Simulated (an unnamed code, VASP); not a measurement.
CaO in VASP and in the unnamed code

File INCAR:

```
SYSTEM = CaO
ALGO = Normal
EDIFF = 1E-6
ENCUT = 520
GGA = PE
ISIF = 2
ISMEAR = 0
LASPH = .TRUE.
LCHARG = .FALSE.
LREAL = .FALSE.
LWAVE = .FALSE.
NBANDS = 15
NELM = 60
PREC = Accurate
SIGMA = 0.2
```

The input KPOINTS:

```
k-points
0
G
  9 9 9
  0 0 0
```

The input POSCAR:

```
CaO
1.0
    0.0000000000      2.4490000000      2.4490000000
    2.4490000000      0.0000000000      2.4490000000
    2.4490000000      2.4490000000      0.0000000000
Ca O
1 1
Direct
    0.0000000000      0.0000000000      0.0000000000
    0.5000000000      0.5000000000      0.5000000000
```

Input for the unnamed code:

```yaml
crystal:
  lattice:
    - [0.0, 2.449, 2.449]
    - [2.449, 0.0, 2.449]
    - [2.449, 2.449, 0.0]
  atoms:
    - { symbol: Ca, position: [0.0, 0.0, 0.0] }
    - { symbol: O, position: [0.5, 0.5, 0.5] }
kpoints:
  mp_grid: { grid: [9, 9, 9] }
scf:
  occupations: { method: gaussian, width: 0.2 }
hamiltonian:
  xc: pbe
  pseudopotentials: { kind: all_electron, lapw: { basis_error: 0.00025 } }
output:
  forces: true
  stress: true
  eigenvalues: true
```

Alike in both runs: task single point; functional PBE; k mesh 9 × 9 × 9; occupations gaussian, width 0.2 eV; no spin polarisation.

|  | VASP | unnamed code |
| --- | --- | --- |
| version | VASP 6.6.1 | unnamed code |
| potentials or method | VASP PAW PBE potentials, release 64 (Ca_sv, O), cutoff 520 eV | all-electron LAPW, scalar-relativistic |

VASP gave:

| Quantity | Value |
| --- | --- |
| gap on the k mesh at the Fermi level (eV) | 3.70 |
| pressure (GPa) | -3.6 |

Q: What did the unnamed code give for the same quantities?

A: gap on the k mesh at the Fermi level (eV): 3.71; pressure (GPa): -4.0.

The unnamed code ran all-electron here, and VASP with PAW potentials.

How long it took:

- unnamed code: 6.7 s of wall time on 1 thread of an Arm Neoverse V1, started by `dft run input.yaml --threads 1 --pin off --max-ram 2048MiB --backend cpu --events-out ev --progress --plain --runs-dir out`.

Each run was timed once on a host shared with other jobs, which can slow it. A run may also have computed things that aren't shown. The unnamed code was a development build.
